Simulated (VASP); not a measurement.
# InSb in VASP: further runs

InSb is run at these levels: PBEsol; tasks: single point.

All numbers are computed with VASP 6.6.1; they aren't measurements. Logs are shortened: lines on timing, memory, paths and dates and some standing lists are left out, and cuts for length are marked.

### Step 1. The cell of the first run

The cell holds layers of an interface, 6 atoms: a = 4.610 Å, b = 4.610 Å, c = 11.277 Å, α = 90.00°, β = 90.00°, γ = 120.00°.

### Step 2. Single point, PBEsol

Contents of INCAR:

```
SYSTEM = InSb
PREC = Accurate ; ENCUT = 400
EDIFF = 1E-6 ; ISMEAR = -1
SIGMA = 0.05 ; LREAL = .FALSE.
LASPH = .TRUE. ; NELM = 120
ALGO = Normal ; ISIF = 2
LWAVE = .FALSE. ; LCHARG = .FALSE.
GGA = PS ; NBANDS = 36
GGA_COMPAT = .FALSE.
```

Contents of KPOINTS:

```
Automatic mesh
0
G
  6 6 3
  0 0 0
```

Contents of POSCAR:

```
InSb
1.0
    3.2600430000     -3.2600430000      0.0000000000
    0.0000000000      3.2600430000     -3.2600430000
    6.5110027674      6.5110027674      6.5110027674
In Sb
3 3
Direct
    0.0000000000      0.0000000000      0.9998660000
    0.3333330000      0.6666670000      0.3332000000
    0.6666670000      0.3333330000      0.6665330000
    0.0000000000      0.0000000000      0.2501340000
    0.3333330000      0.6666670000      0.5834670000
    0.6666670000      0.3333330000      0.9168000000
```

Potentials or basis: VASP PAW PBE potentials, release 64 (In_d, Sb).

On the command line:

```
cat potpaw_PBE.64/In_d/POTCAR potpaw_PBE.64/Sb/POTCAR > POTCAR
mpirun -np 1 vasp_std > vasp.out
```

OUTCAR:

```text
SYSTEM = InSb
   PREC = Accurate
   ENCUT = 400
   EDIFF = 1E-6
   ISMEAR = -1
   LREAL = .FALSE.
   LASPH = .TRUE.
   NELM = 120
   ISIF = 2
   GGA = PS

 ion  position               nearest neighbor table
   1  0.000  0.000  1.000-   6 2.82   6 2.82   6 2.82   4 2.82
   2  0.333  0.667  0.333-   4 2.82   4 2.82   4 2.82   5 2.82
   3  0.667  0.333  0.667-   5 2.82   5 2.82   5 2.82   6 2.82
   4  0.000  0.000  0.250-   2 2.82   2 2.82   2 2.82   1 2.82
   5  0.333  0.667  0.583-   3 2.82   3 2.82   3 2.82   2 2.82
   6  0.667  0.333  0.917-   1 2.82   1 2.82   1 2.82   3 2.82

  LATTYP: Found a hexagonal cell.
 ALAT       =     4.6103970245
 C/A-ratio  =     2.4460773208

  Lattice vectors:

 A1 = (   3.2600430000,  -3.2600430000,   0.0000000000)
 A2 = (   0.0000000000,   3.2600430000,  -3.2600430000)
 A3 = (   6.5110027674,   6.5110027674,   6.5110027674)

Analysis of symmetry for initial positions (statically):
=====================================================================
 Subroutine PRICEL returns following result:

  LATTYP: Found a trigonal (rhomboedric) cell.
 ALAT       =     4.6061023329
 COS(alpha) =     0.4990694264

  Lattice vectors:

 A1 = (   0.0030342522,  -3.2570022277,  -3.2570087478)
 A2 = (  -3.2570185098,  -3.2570217698,   0.0030244902)
 A3 = (  -3.2570185098,   0.0030212302,  -3.2570185098)

   3 primitive cells build up your supercell.

 Routine SETGRP: Setting up the symmetry group for a
 hexagonal supercell.

 Subroutine GETGRP returns: Found  6 space group operations
 (whereof  6 operations were pure point group operations)
 out of a pool of 24 trial point group operations.

The static configuration has the point symmetry C_3v.

Analysis of symmetry for dynamics (positions and initial velocities):
=====================================================================
 Subroutine PRICEL returns following result:

  LATTYP: Found a trigonal (rhomboedric) cell.
 ALAT       =     4.6061023329
 COS(alpha) =     0.4990694264

  Lattice vectors:

 A1 = (   0.0030342522,  -3.2570022277,  -3.2570087478)
 A2 = (  -3.2570185098,  -3.2570217698,   0.0030244902)
 A3 = (  -3.2570185098,   0.0030212302,  -3.2570185098)
[... 96 lines left out ...]
   ISPIN  =      1    spin polarized calculation?
   LNONCOLLINEAR =      F non collinear calculations
   LSORBIT =      F    spin-orbit coupling
   LASPH  =      T    aspherical Exc in radial PAW
   ENCUT  =  400.0 eV  29.40 Ry    5.42 a.u.   7.52  7.52 18.39*2*pi/ulx,y,z
   NELM   =    120;   NELMIN=  2; NELMDL= -5     # of ELM steps
   EDIFF  = 0.1E-05   stopping-criterion for ELM
   LREAL  =      F    real-space projection
   EDIFFG = 0.1E-04   stopping-criterion for IOM
   NSW    =      0    number of steps for IOM
   IBRION =     -1    ionic relax: 0-MD 1-quasi-New 2-CG
   NFREE  =      0    steps in history (QN), initial steepest desc. (CG)
   ISIF   =      2    stress and relaxation
   ISYM   =      2    0-nonsym 1-usesym 2-fastsym
   POTIM  = 0.5000    time-step for ionic-motion
   TEBEG  =    0.0;   TEEND  =   0.0 temperature during run
   PSTRESS=    0.0 pullay stress
   NELECT =      54.0000    total number of electrons
   NUPDOWN=      -1.0000    fix difference up-down
   EMIN   =  10.00;   EMAX   =-10.00  energy-range for DOS
   EFERMI =   0.00;   METHOD = LEGACY
   ISMEAR =    -1;   SIGMA  =   0.05  broadening in eV -4-tet -1-fermi 0-gaus
   EFERMI_NEDOS =   21; number of points for ismear=-14 and -15
   IALGO  =     38    algorithm
   IMIX   =      4    mixing-type and parameters
     AMIX     =   0.40;   BMIX     =  1.00
     AMIX_MAG =   1.60;   BMIX_MAG =  1.00
  volume/ion in A,a.u.               =      34.60       233.49
  Fermi-wavevector in a.u.,A,eV,Ry     =   1.045043  1.974845 14.859124  1.092115
  Thomas-Fermi vector in A             =   2.179822
   LORBIT       =      0    0 simple, 1 ext, 2 COOP (PROOUT), +10 PAW based schemes
   GGA     = PS    functional components
   LHFCALC =     F    Hartree Fock is set to
   AEXX    =    0.0000 exact exchange contribution
   IVDW    =     0    specifies the selected vdW correction
   LEPSILON=     F    determine dielectric tensor
   LRPA    =     F    only Hartree local field effects (RPA)
 non-spin polarized calculation
  energy-cutoff  :      400.00
  volume of cell :      207.59
 maximum number of plane-waves:      3797
   NGX = 15   NGY = 15   NGZ = 37

 number of electron      54.0000046 magnetization

 Free energy of the ion-electron system (eV)
  ---------------------------------------------------
  ext. energy  EPLUGINS =         0.00000000
  ---------------------------------------------------
  free energy    TOTEN  =       -23.06810657 eV

  energy without entropy =      -23.06601117  energy(sigma->0) =      -23.06705887

 E-fermi :   4.8219     XC(G=0):  -8.7926

 val. band max:        4.7893707712   @ k =   0.0000   0.0000   0.0000
 cond. band min:       5.2254608346   @ k =   0.0000   0.0000   0.3333
 fundamental gap:      0.4360900633
 Fermi energy:         4.8219093292

 k-point     1 :       0.0000    0.0000    0.0000
  band No.  band energies     occupation
      1      -9.7603      2.00000
      2      -9.7602      2.00000
      3      -9.7255      2.00000
      4      -9.7239      2.00000
      5      -9.7239      2.00000
      6      -9.7096      2.00000
[... 652 lines left out ...]
     35       9.6676      0.00000
     36       9.6677      0.00000

------------------------ aborting loop because EDIFF is reached ----------------------------------------

  FORCE on cell =-STRESS in cart. coord.  units (eV):
  Direction    XX          YY          ZZ          XY          YZ          ZX
  --------------------------------------------------------------------------------------
  -------------------------------------------------------------------------------------
  Total        0.1176517      0.1176517      0.1176517     -0.0331891     -0.0331891     -0.0331891
  in kB        0.9080150      0.9080150      0.9080150     -0.2561473     -0.2561473     -0.2561473
  external PRESSURE =       0.9080150 kB  Pullay stress =       0.0000000 kB

 VOLUME and BASIS-vectors are now :
 -----------------------------------------------------------------------------
  energy-cutoff  :      400.00
  volume of cell :      207.59
      direct lattice vectors                 reciprocal lattice vectors
     3.260043000 -3.260043000  0.000000000     0.204496280 -0.102248140 -0.102248140
     0.000000000  3.260043000 -3.260043000     0.102248140  0.102248140 -0.204496280
     6.511002767  6.511002767  6.511002767     0.051195391  0.051195391  0.051195391

 POSITION                                       TOTAL-FORCE (eV/Angst)
 -----------------------------------------------------------------------------------
      6.51013      6.51013      6.51013         0.002437      0.002437      0.002437
      3.25615      3.25615     -0.00390         0.002437      0.002437      0.002437
      6.51316      3.25312      3.25312         0.002437      0.002437      0.002437
      1.62862      1.62862      1.62862        -0.002437     -0.002437     -0.002437
      4.88564      4.88564      1.62559        -0.002437     -0.002437     -0.002437
      8.14265      4.88260      4.88261        -0.002437     -0.002437     -0.002437
 -----------------------------------------------------------------------------------
    total drift:                                0.000013      0.000014      0.000013

  FREE ENERGIE OF THE ION-ELECTRON SYSTEM (eV)
  ---------------------------------------------------
  free  energy   TOTEN  =       -23.0681065715 eV

  energy  without entropy=      -23.0660111692  energy(sigma->0) =      -23.06705887
```

OSZICAR:

```text
N       E                     dE             d eps       ncg     rms          rms(c)
DAV:   1     0.428351442762E+03    0.42835E+03   -0.20012E+04  1224   0.126E+03
DAV:   2     0.199304539907E+02   -0.40842E+03   -0.39908E+03  1280   0.347E+02
DAV:   3    -0.216770476799E+02   -0.41608E+02   -0.40834E+02  1496   0.138E+02
DAV:   4    -0.233956610891E+02   -0.17186E+01   -0.17142E+01  1432   0.316E+01
DAV:   5    -0.234960173889E+02   -0.10036E+00   -0.10034E+00  1984   0.642E+00    0.692E+00
DAV:   6    -0.231343890918E+02    0.36163E+00   -0.62460E-01  1620   0.916E+00    0.385E+00
DAV:   7    -0.230709084739E+02    0.63481E-01   -0.32781E-01  1896   0.393E+00    0.947E-01
DAV:   8    -0.230668702362E+02    0.40382E-02   -0.37747E-02  1700   0.202E+00    0.529E-01
DAV:   9    -0.230678807237E+02   -0.10105E-02   -0.32866E-03  1588   0.451E-01    0.123E-01
DAV:  10    -0.230680639123E+02   -0.18319E-03   -0.36556E-04  1520   0.148E-01    0.438E-02
DAV:  11    -0.230680836307E+02   -0.19718E-04   -0.45513E-05  1564   0.359E-02    0.247E-02
DAV:  12    -0.230681069337E+02   -0.23303E-04   -0.39733E-05  1308   0.326E-02    0.763E-03
DAV:  13    -0.230681065715E+02    0.36213E-06   -0.20912E-06  1248   0.976E-03
   1 F= -.23068107E+02 E0= -.23067059E+02  d E =-.209540E-02
```

Run time: 3 min. Hardware: 1 thread of AMD EPYC 7R13, shared host; peak memory 0.25 GiB.

Results:

```yaml
Free_energy: -23.0681 eV
Pressure: 0.1 GPa
Largest_force: 0.004 eV/Å
```

Forces in eV/Å, atoms in the order of the input:
```
In   0.002  0.002  0.002
In   0.002  0.002  0.002
In   0.002  0.002  0.002
Sb  -0.002 -0.002 -0.002
Sb  -0.002 -0.002 -0.002
Sb  -0.002 -0.002 -0.002
```

Caveat: the PAW data sets were made with another functional, which shifts forces and pressure a little; spin-orbit coupling is left out, which moves the levels of the heavy elements.

### Step 3. Single point, PBEsol

Contents of INCAR:

```
  ALGO = Normal
  EDIFF = 1E-6
  ENCUT = 400
  GGA = PS
  GGA_COMPAT = F
  ISIF = 2
  ISMEAR = -1
  LASPH = T
  LCHARG = F
  LREAL = F
  LWAVE = F
  NBANDS = 36
  NELM = 120
  PREC = Accurate
  SIGMA = 0.05
```

Contents of KPOINTS:

```
k-points
0
Gamma
  6 6 3
```

Contents of POSCAR:

```
InSb
1.0
    3.2600430000     -3.2600430000      0.0000000000
    0.0000000000      3.2600430000     -3.2600430000
    6.5200850000      6.5200850000      6.5200850000
In Sb
3 3
Direct
    0.0000000000      0.0000000000      0.0000000000
    0.3333330000      0.6666670000      0.3333330000
    0.6666670000      0.3333330000      0.6666670000
    0.0000000000      0.0000000000      0.2500000000
    0.3333330000      0.6666670000      0.5833330000
    0.6666670000      0.3333330000      0.9166670000
```

Potentials or basis: VASP PAW PBE potentials, release 64 (In_d, Sb).

On the command line:

```
cat potpaw_PBE.64/In_d/POTCAR potpaw_PBE.64/Sb/POTCAR > POTCAR
mpirun -np 1 vasp_std > vasp.out
```

OUTCAR:

```text
EDIFF = 1E-6
   ENCUT = 400
   GGA = PS
   ISIF = 2
   ISMEAR = -1
   LASPH = T
   LREAL = F
   NELM = 120
   PREC = Accurate

 ion  position               nearest neighbor table
   1  0.000  0.000  0.000-   6 2.82   4 2.82   6 2.82   6 2.82
   2  0.333  0.667  0.333-   4 2.82   5 2.82   4 2.82   4 2.82
   3  0.667  0.333  0.667-   6 2.82   5 2.82   5 2.82   5 2.82
   4  0.000  0.000  0.250-   2 2.82   1 2.82   2 2.82   2 2.82
   5  0.333  0.667  0.583-   2 2.82   3 2.82   3 2.82   3 2.82
[... 872 lines left out ...]
  -------------------------------------------------------------------------------------
  Total        0.0405020      0.0405020      0.0405020     -0.0494973     -0.0494973     -0.0494973
  in kB        0.3121518      0.3121518      0.3121518     -0.3814790     -0.3814790     -0.3814790
  external PRESSURE =       0.3121518 kB  Pullay stress =       0.0000000 kB

 VOLUME and BASIS-vectors are now :
 -----------------------------------------------------------------------------
  energy-cutoff  :      400.00
  volume of cell :      207.88
      direct lattice vectors                 reciprocal lattice vectors
     3.260043000 -3.260043000  0.000000000     0.204496280 -0.102248140 -0.102248140
     0.000000000  3.260043000 -3.260043000     0.102248140  0.102248140 -0.204496280
     6.520085000  6.520085000  6.520085000     0.051124078  0.051124078  0.051124078

 POSITION                                       TOTAL-FORCE (eV/Angst)
 -----------------------------------------------------------------------------------
      0.00000      0.00000      0.00000        -0.001893     -0.001893     -0.001893
      3.26004      3.26004     -0.00000        -0.001893     -0.001893     -0.001893
      6.52009      3.26004      3.26005        -0.001893     -0.001893     -0.001893
      1.63002      1.63002      1.63002         0.001893      0.001893      0.001893
      4.89006      4.89006      1.63002         0.001893      0.001893      0.001893
      8.15011      4.89006      4.89007         0.001893      0.001893      0.001893
 -----------------------------------------------------------------------------------
    total drift:                               -0.000008     -0.000007     -0.000009

  FREE ENERGIE OF THE ION-ELECTRON SYSTEM (eV)
  ---------------------------------------------------
  free  energy   TOTEN  =       -23.0681958280 eV

  energy  without entropy=      -23.0660767524  energy(sigma->0) =      -23.06713629
```

OSZICAR:

```text
N       E                     dE             d eps       ncg     rms          rms(c)
DAV:   1     0.429923513345E+03    0.42992E+03   -0.19811E+04  1224   0.127E+03
DAV:   2     0.200619523105E+02   -0.40986E+03   -0.40074E+03  1264   0.348E+02
DAV:   3    -0.216315303296E+02   -0.41693E+02   -0.40964E+02  1496   0.137E+02
DAV:   4    -0.233902443693E+02   -0.17587E+01   -0.17532E+01  1408   0.313E+01
DAV:   5    -0.234949004097E+02   -0.10466E+00   -0.10464E+00  2020   0.656E+00    0.689E+00
DAV:   6    -0.231341892601E+02    0.36071E+00   -0.62180E-01  1628   0.910E+00    0.384E+00
DAV:   7    -0.230710559663E+02    0.63133E-01   -0.32902E-01  1888   0.395E+00    0.942E-01
DAV:   8    -0.230669434273E+02    0.41125E-02   -0.37842E-02  1708   0.202E+00    0.528E-01
DAV:   9    -0.230679662884E+02   -0.10229E-02   -0.32993E-03  1592   0.455E-01    0.122E-01
DAV:  10    -0.230681536039E+02   -0.18732E-03   -0.39531E-04  1580   0.162E-01    0.444E-02
DAV:  11    -0.230681721443E+02   -0.18540E-04   -0.43120E-05  1516   0.354E-02    0.242E-02
DAV:  12    -0.230681963100E+02   -0.24166E-04   -0.42211E-05  1304   0.338E-02    0.777E-03
DAV:  13    -0.230681958280E+02    0.48199E-06   -0.21171E-06  1228   0.997E-03
   1 F= -.23068196E+02 E0= -.23067136E+02  d E =-.211908E-02
```

Run time: 3.2 min. Hardware: 1 thread of AMD EPYC 7R13, shared host; peak memory 0.25 GiB.

What came out:

```yaml
Free_energy: -23.0682 eV
Pressure: 0.0 GPa
Largest_force: 0.003 eV/Å
Band_gap_on_the_k_mesh: zero (filled and empty bands touch)
```

Forces on the atoms (eV/Å):
```
In  -0.002 -0.002 -0.002
In  -0.002 -0.002 -0.002
In  -0.002 -0.002 -0.002
Sb   0.002  0.002  0.002
Sb   0.002  0.002  0.002
Sb   0.002  0.002  0.002
```

Caveat: the PAW data sets were made with another functional, which shifts forces and pressure a little; spin-orbit coupling is left out, which moves the levels of the heavy elements.
